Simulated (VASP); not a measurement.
# Hf2C5 (R-3m) in VASP: further runs

The runs below take Hf2C5 through single point, with PBE.

Everything below comes from runs of VASP 6.6.1. Logs are shortened: lines on timing, memory, paths and dates and some standing lists are left out, and cuts for length are marked.

### 1 The cell of the first run

It takes space group R-3m (No. 166, trigonal). The conventional cell has a = 3.992 Å, b = 3.992 Å, c = 16.726 Å, α = 90.00°, β = 90.00°, γ = 120.00°. Within 2.9 Å of Hf (site symmetry 3m) lie 10 C at 2.20 to 2.66 Å. C (site symmetry -3m) has 6 Hf at 2.55 Å and 14 C at 2.56 to 3.35 Å within 3.4 Å. C (site symmetry 3m) has 1 C at 1.32 Å within 1.8 Å. C (site symmetry 3m) has 1 C at 1.32 Å within 1.8 Å.

The cell was generated, and may not be a known phase.

### 2 Single point, PBE

INCAR reads:

```
SYSTEM = Hf2C5
PREC = Accurate
ENCUT = 600
EDIFF = 1E-6
ISMEAR = 0
SIGMA = 0.2
LREAL = .False.
LASPH = .True.
NELM = 120
ALGO = Normal
ISIF = 2
LWAVE = .False.
LCHARG = .False.
GGA = PE
NBANDS = 29
GGA_COMPAT = .False.
```

KPOINTS reads:

```
regular mesh
0
Gamma
  4 4 4
  0 0 0
```

POSCAR reads:

```
Hf2C5
1.0
    1.9957870359      1.1522681839      5.5751820796
   -1.9957870359      1.1522681839      5.5751820796
    0.0000000000     -2.3045363634      5.5751820805
Hf C
2 5
Direct
    0.8987189252      0.8987189252      0.8987189252
    0.1012810748      0.1012810748      0.1012810748
    0.5000000000      0.5000000000      0.5000000000
    0.6880720914      0.6880720914      0.6880720914
    0.2329796892      0.2329796892      0.2329796892
    0.7670203108      0.7670203108      0.7670203108
    0.3119279086      0.3119279086      0.3119279086
```

Potentials or basis: VASP PAW PBE potentials, release 64 (Hf_pv, C).

Launch:

```sh
> cat potpaw_PBE.64/Hf_pv/POTCAR potpaw_PBE.64/C/POTCAR > POTCAR
> mpirun -np 1 vasp_std > vasp.out
```

OUTCAR:

```text
SYSTEM = Hf2C5
   PREC = Accurate
   ENCUT = 600
   EDIFF = 1E-6
   ISMEAR = 0
   LREAL = .False.
   LASPH = .True.
   NELM = 120
   ISIF = 2
   GGA = PE

 ion  position               nearest neighbor table
   1  0.899  0.899  0.899-   6 2.20   5 2.30   5 2.30   5 2.30   3 2.55   3 2.55   3 2.55   7 2.66
                             7 2.66   7 2.66   2 3.18   2 3.18   2 3.18   2 3.39
   2  0.101  0.101  0.101-   5 2.20   6 2.30   6 2.30   6 2.30   3 2.55   3 2.55   3 2.55   4 2.66
                             4 2.66   4 2.66   1 3.18   1 3.18   1 3.18   1 3.39
   3  0.500  0.500  0.500-   2 2.55   2 2.55   1 2.55   1 2.55   2 2.55   1 2.55
   4  0.688  0.688  0.688-   6 1.32   2 2.66   2 2.66   2 2.66
   5  0.233  0.233  0.233-   7 1.32   2 2.20   1 2.30   1 2.30   1 2.30
   6  0.767  0.767  0.767-   4 1.32   1 2.20   2 2.30   2 2.30   2 2.30
   7  0.312  0.312  0.312-   5 1.32   1 2.66   1 2.66   1 2.66

  LATTYP: Found a trigonal (rhomboedric) cell.
 ALAT       =     6.0327061159
 COS(alpha) =     0.7811059020

  Lattice vectors:

 A1 = (   1.9957870359,   1.1522681839,   5.5751820796)
 A2 = (  -1.9957870359,   1.1522681839,   5.5751820796)
 A3 = (   0.0000000000,  -2.3045363634,   5.5751820805)

Analysis of symmetry for initial positions (statically):
=====================================================================
 Subroutine PRICEL returns:
 Original cell was already a primitive cell.

 Routine SETGRP: Setting up the symmetry group for a
 trigonal (rhombohedral) supercell.

 Subroutine GETGRP returns: Found 12 space group operations
 (whereof 12 operations were pure point group operations)
 out of a pool of 12 trial point group operations.

The static configuration has the point symmetry D_3d.

Analysis of symmetry for dynamics (positions and initial velocities):
=====================================================================
 Subroutine PRICEL returns:
 Original cell was already a primitive cell.

 Routine SETGRP: Setting up the symmetry group for a
 trigonal (rhombohedral) supercell.

 Subroutine GETGRP returns: Found 12 space group operations
 (whereof 12 operations were pure point group operations)
 out of a pool of 12 trial point group operations.

The dynamic configuration has the point symmetry D_3d.

 Subroutine INISYM returns: Found 12 space group operations
 (whereof 12 operations are pure point group operations),
 and found     1 'primitive' translations

----------------------------------------------------------------------------------------

                                     Primitive cell

  volume of cell :      76.9269

  direct lattice vectors                    reciprocal lattice vectors
     1.995787036  1.152268184  5.575182080     0.250527732  0.144642254  0.059788780
    -1.995787036  1.152268184  5.575182080    -0.250527732  0.144642254  0.059788780
     0.000000000 -2.304536363  5.575182081     0.000000000 -0.289284507  0.059788780

  length of vectors
     6.032706116  6.032706116  6.032706116     0.295398416  0.295398416  0.295398416

  position of ions in fractional coordinates (direct lattice)
     0.898718925  0.898718925  0.898718925
     0.101281075  0.101281075  0.101281075
     0.500000000  0.500000000  0.500000000
     0.688072091  0.688072091  0.688072091
     0.232979689  0.232979689  0.232979689
     0.767020311  0.767020311  0.767020311
     0.311927909  0.311927909  0.311927909

  ion indices of the primitive-cell ions
   primitive index   ion index
                 1           1
                 2           2
                 3           3
                 4           4
                 5           5
                 6           6
                 7           7

----------------------------------------------------------------------------------------

 KPOINTS: regular mesh

Automatic generation of k-mesh.
 Grid dimensions read from file:
 generate k-points for:    4    4    4

 Generating k-lattice:

  Cartesian coordinates                     Fractional coordinates (reciprocal lattice)
     0.062631933  0.036160563  0.014947195     0.250000000 -0.000000000  0.000000000
    -0.062631933  0.036160563  0.014947195    -0.000000000  0.250000000  0.000000000
     0.000000000 -0.072321127  0.014947195     0.000000000  0.000000000  0.250000000

  Length of vectors
     0.073849604  0.073849604  0.073849604

  Shift w.r.t. Gamma in fractional coordinates (k-lattice)
     0.000000000  0.000000000  0.000000000

 Subroutine IBZKPT returns following result:
 ===========================================

 Found     13 irreducible k-points:

 Following reciprocal coordinates:
            Coordinates               Weight
  0.000000  0.000000  0.000000      1.000000
  0.250000  0.000000  0.000000      6.000000
  0.500000  0.000000  0.000000      3.000000
  0.250000  0.250000  0.000000      6.000000
  0.500000  0.250000  0.000000     12.000000
 -0.250000  0.250000  0.000000      6.000000
  0.500000  0.500000  0.000000      3.000000
  0.250000  0.250000  0.250000      2.000000
  0.500000  0.250000  0.250000      6.000000
 -0.250000  0.250000  0.250000      6.000000
  0.500000  0.500000  0.250000      6.000000
 -0.250000  0.500000  0.250000      6.000000
  0.500000  0.500000  0.500000      1.000000
   k-points           NKPTS =     13   k-points in BZ     NKDIM =     13   number of bands    NBANDS=     29
   number of dos      NEDOS =    301   number of ions     NIONS =      7
   total plane-waves  NPLWV = 110592
   dimension x,y,z NGX =    48 NGY =   48 NGZ =   48
   dimension x,y,z NGXF=    96 NGYF=   96 NGZF=   96
   ions per type =               2   5
   NGX,Y,Z   is equivalent  to a cutoff of  13.23, 13.23, 13.23 a.u.
   NGXF,Y,Z  is equivalent  to a cutoff of  26.46, 26.46, 26.46 a.u.
 SYSTEM =  Hf2C5
   PREC   = accura    normal or accurate (medium, high low for compatibility)
   ISTART =      0    job   : 0-new  1-cont  2-samecut
   ICHARG =      2    charge: 1-file 2-atom 10-const
   ISPIN  =      1    spin polarized calculation?
   LNONCOLLINEAR =      F non collinear calculations
   LSORBIT =      F    spin-orbit coupling
   LASPH  =      T    aspherical Exc in radial PAW
   ENCUT  =  600.0 eV  44.10 Ry    6.64 a.u.  12.05 12.05 12.05*2*pi/ulx,y,z
   NELM   =    120;   NELMIN=  2; NELMDL= -5     # of ELM steps
   EDIFF  = 0.1E-05   stopping-criterion for ELM
   LREAL  =      F    real-space projection
   EDIFFG = 0.1E-04   stopping-criterion for IOM
   NSW    =      0    number of steps for IOM
   IBRION =     -1    ionic relax: 0-MD 1-quasi-New 2-CG
   NFREE  =      0    steps in history (QN), initial steepest desc. (CG)
   ISIF   =      2    stress and relaxation
   ISYM   =      2    0-nonsym 1-usesym 2-fastsym
   POTIM  = 0.5000    time-step for ionic-motion
   TEBEG  =    0.0;   TEEND  =   0.0 temperature during run
   PSTRESS=    0.0 pullay stress
   NELECT =      40.0000    total number of electrons
   NUPDOWN=      -1.0000    fix difference up-down
   EMIN   =  10.00;   EMAX   =-10.00  energy-range for DOS
   EFERMI =   0.00;   METHOD = LEGACY
   ISMEAR =     0;   SIGMA  =   0.20  broadening in eV -4-tet -1-fermi 0-gaus
   EFERMI_NEDOS =   21; number of points for ismear=-14 and -15
   IALGO  =     38    algorithm
   IMIX   =      4    mixing-type and parameters
     AMIX     =   0.40;   BMIX     =  1.00
     AMIX_MAG =   1.60;   BMIX_MAG =  1.00
  volume/ion in A,a.u.               =      10.99        74.16
  Fermi-wavevector in a.u.,A,eV,Ry     =   1.316443  2.487717 23.579207  1.733023
  Thomas-Fermi vector in A             =   2.446555
   LORBIT       =      0    0 simple, 1 ext, 2 COOP (PROOUT), +10 PAW based schemes
   GGA     = PE    functional components
   LHFCALC =     F    Hartree Fock is set to
   AEXX    =    0.0000 exact exchange contribution
   IVDW    =     0    specifies the selected vdW correction
   LEPSILON=     F    determine dielectric tensor
   LRPA    =     F    only Hartree local field effects (RPA)
 non-spin polarized calculation
 Gauss-broadening in eV      SIGMA  =   0.20
  energy-cutoff  :      600.00
  volume of cell :       76.93
 maximum number of plane-waves:      2580
   NGX = 25   NGY = 25   NGZ = 25

 number of electron      40.0000001 magnetization

 Free energy of the ion-electron system (eV)
  ---------------------------------------------------
  ext. energy  EPLUGINS =         0.00000000
  ---------------------------------------------------
  free energy    TOTEN  =       -59.75547867 eV

  energy without entropy =      -59.68676481  energy(sigma->0) =      -59.72112174

 E-fermi :   5.8613     XC(G=0): -11.8704

 val. band max:        5.8311738835   @ k =   0.5000   0.0000   0.0000
 cond. band min:       5.8653296938   @ k =   0.5000   0.5000   0.2500
 fundamental gap:      0.0341558102
 Fermi energy:         5.8613293450

 k-point     1 :       0.0000    0.0000    0.0000
  band No.  band energies     occupation
      1     -25.2956      2.00000
      2     -25.0466      2.00000
      3     -25.0466      2.00000
      4     -24.9336      2.00000
      5     -24.9336      2.00000
      6     -24.8942      2.00000
[... 21 lines left out ...]
     28      12.5796      0.00000
     29      12.5837      0.00000

 k-point     2 :       0.2500    0.0000    0.0000
  band No.  band energies     occupation
      1     -25.2823      2.00000
      2     -25.1419      2.00000
      3     -25.0727      2.00000
      4     -24.9533      2.00000
      5     -24.9303      2.00000
      6     -24.8796      2.00000
[... 21 lines left out ...]
     28      10.8887      0.00000
     29      10.9399      0.00000

 k-point     3 :       0.5000    0.0000    0.0000
  band No.  band energies     occupation
      1     -25.2684      2.00000
      2     -25.2296      2.00000
      3     -25.0960      2.00000
      4     -24.9479      2.00000
      5     -24.9297      2.00000
      6     -24.8963      2.00000
[... 286 lines left out ...]
      5     -24.9330      2.00000
      6     -24.9114      2.00000
[... 21 lines left out ...]
     28      10.8259      0.00000
     29      11.5140      0.00000

 k-point    13 :       0.5000    0.5000    0.5000
  band No.  band energies     occupation
      1     -25.1873      2.00000
      2     -25.0576      2.00000
      3     -25.0576      2.00000
      4     -25.0092      2.00000
      5     -24.9224      2.00000
      6     -24.9224      2.00000
[... 21 lines left out ...]
     28      10.3956      0.00000
     29      10.7078      0.00000

------------------------ aborting loop because EDIFF is reached ----------------------------------------

  FORCE on cell =-STRESS in cart. coord.  units (eV):
  Direction    XX          YY          ZZ          XY          YZ          ZX
  --------------------------------------------------------------------------------------
  -------------------------------------------------------------------------------------
  Total       -0.7545853     -0.7545853     -0.3799753      0.0000000      0.0000000      0.0000000
  in kB      -15.7159573    -15.7159573     -7.9138515      0.0000000      0.0000000      0.0000000
  external PRESSURE =     -13.1152554 kB  Pullay stress =       0.0000000 kB

 VOLUME and BASIS-vectors are now :
 -----------------------------------------------------------------------------
  energy-cutoff  :      600.00
  volume of cell :       76.93
      direct lattice vectors                 reciprocal lattice vectors
     1.995787036  1.152268184  5.575182080     0.250527732  0.144642254  0.059788780
    -1.995787036  1.152268184  5.575182080    -0.250527732  0.144642254  0.059788780
     0.000000000 -2.304536363  5.575182081     0.000000000 -0.289284507  0.059788780

 POSITION                                       TOTAL-FORCE (eV/Angst)
 -----------------------------------------------------------------------------------
      0.00000      0.00000     15.03156         0.000000     -0.000000     -0.006674
      0.00000      0.00000      1.69398         0.000000      0.000000      0.006674
      0.00000      0.00000      8.36277         0.000000      0.000000     -0.000000
      0.00000      0.00000     11.50838         0.000000     -0.000000     -0.077507
      0.00000      0.00000      3.89671         0.000000     -0.000000     -0.066500
      0.00000      0.00000     12.82883         0.000000      0.000000      0.066500
      0.00000      0.00000      5.21716         0.000000      0.000000      0.077507
 -----------------------------------------------------------------------------------
    total drift:                                0.000000     -0.000000      0.000000

  FREE ENERGIE OF THE ION-ELECTRON SYSTEM (eV)
  ---------------------------------------------------
  free  energy   TOTEN  =       -59.7554786689 eV

  energy  without entropy=      -59.6867648076  energy(sigma->0) =      -59.72112174
```

Run time: 84 s. Hardware: 1 thread of Intel Xeon (Emerald Rapids), shared host; peak memory 0.32 GiB.

Results:

```yaml
Free_energy: -59.7555 eV
Pressure: -1.3 GPa
Largest_force: 0.078 eV/Å
Band_gap_on_the_k_mesh: zero (bands 20 and 21 overlap by 1.17 eV)
```

Forces in eV/Å, atoms in the order of the input:
```
Hf   0.000  0.000 -0.007
Hf   0.000  0.000  0.007
C    0.000  0.000  0.000
C    0.000  0.000 -0.078
C    0.000  0.000 -0.067
C    0.000  0.000  0.067
C    0.000  0.000  0.078
```

Levels at points of the mesh, in eV from the Fermi level:
| k point | band 16 | band 17 | band 18 | band 19 | band 20 | band 21 | band 22 | band 23 | band 24 | band 25 |
| --- | --- | --- | --- | --- | --- | --- | --- | --- | --- | --- |
| (0.00, 0.00, 0.00) | -3.82 | -1.86 | -0.42 | -0.42 | -0.32 | -0.32 | 0.50 | 1.84 | 1.84 | 2.32 |
| (0.50, 0.00, 0.00) | -2.43 | -2.40 | -1.80 | -1.47 | -0.03 | 0.89 | 1.70 | 2.16 | 2.29 | 4.22 |
| (0.50, 0.50, 0.00) | -3.42 | -3.39 | -2.35 | -0.56 | 0.25 | 0.28 | 1.14 | 3.15 | 3.88 | 4.06 |
| (0.50, 0.50, 0.50) | -4.12 | -1.57 | -1.33 | -1.33 | -0.92 | -0.92 | 0.18 | 3.31 | 3.31 | 3.32 |

Caveat: the k points lie up to 0.46 Å⁻¹ apart, too coarse for converged energies and pressures of a metal; spin-orbit coupling is left out, which moves the levels of the heavy elements.

### 3 Single point, PBE

This run uses another cell than the first one, of 12.43 Å³/atom.

INCAR reads:

```
SYSTEM = Hf2C5
PREC = Accurate ; ENCUT = 600
EDIFF = 1E-6 ; ISMEAR = 0
SIGMA = 0.2 ; LREAL = .False.
LASPH = .True. ; NELM = 120
ALGO = Normal ; ISIF = 2
LWAVE = .False. ; LCHARG = .False.
GGA = PE ; NBANDS = 29
GGA_COMPAT = .False.
```

KPOINTS is that of step 2.

POSCAR reads:

```
Hf2C5
1.0
    2.4668644643      1.4242448625      4.1274237098
   -2.4668644643      1.4242448625      4.1274237098
    0.0000000000     -2.8484897250      4.1274237098
Hf C
2 5
Direct
    0.0000000000      0.0000000000      0.0000000000
    0.5000000000      0.5000000000      0.5000000000
    0.0000000000      0.0000000000      0.5000000000
    0.5000000000      0.0000000000      0.0000000000
    0.0000000000      0.5000000000      0.0000000000
    0.1786448617      0.1786448617      0.1786448617
    0.8213551383      0.8213551383      0.8213551383
```

Potentials or basis: VASP PAW PBE potentials, release 64 (Hf_pv, C).

Launch:

```sh
> cat potpaw_PBE.64/Hf_pv/POTCAR potpaw_PBE.64/C/POTCAR > POTCAR
> mpirun -np 1 vasp_std > vasp.out
```

Run time: 57 s. Hardware: 1 thread of Intel Xeon 8481C, shared host; peak memory 0.25 GiB.

It converged, with:

```yaml
Free_energy: -59.5543 eV
Pressure: -0.9 GPa
Largest_force: 0.018 eV/Å
Band_gap_on_the_k_mesh: zero (bands 20 and 21 overlap by 1.24 eV)
```

Forces in eV/Å, atoms in the order of the input:
```
Hf   0.000  0.000  0.000
Hf   0.000  0.000  0.000
C    0.000  0.000  0.000
C    0.000  0.000  0.000
C    0.000  0.000  0.000
C    0.000  0.000 -0.018
C    0.000  0.000  0.018
```

Stress tensor (GPa, compression positive):
```
-0.84  0.00  0.00
 0.00 -0.84  0.00
 0.00  0.00 -1.02
```

Levels at points of the mesh, in eV from the Fermi level:
```
           k point  band 17  band 18  band 19  band 20  band 21  band 22  band 23  band 24
(0.00, 0.00, 0.00)    -1.96    -1.17    -1.17    -1.07    -1.07     0.92     1.41     2.22
(0.50, 0.00, 0.00)    -2.31    -1.84    -1.80    -0.37     0.62     0.90     1.90     2.05
(0.50, 0.50, 0.00)    -2.01    -1.98    -1.14     0.14     0.62     1.41     1.93     2.53
(0.50, 0.50, 0.50)    -1.84    -1.84    -0.84     0.18     0.90     0.90     1.45     1.73
```

Caveat: the k points lie up to 0.39 Å⁻¹ apart, too coarse for converged energies and pressures of a metal; spin-orbit coupling is left out, which moves the levels of the heavy elements.

The gap in the log of VASP goes by the Fermi energy; the results here count the filled bands.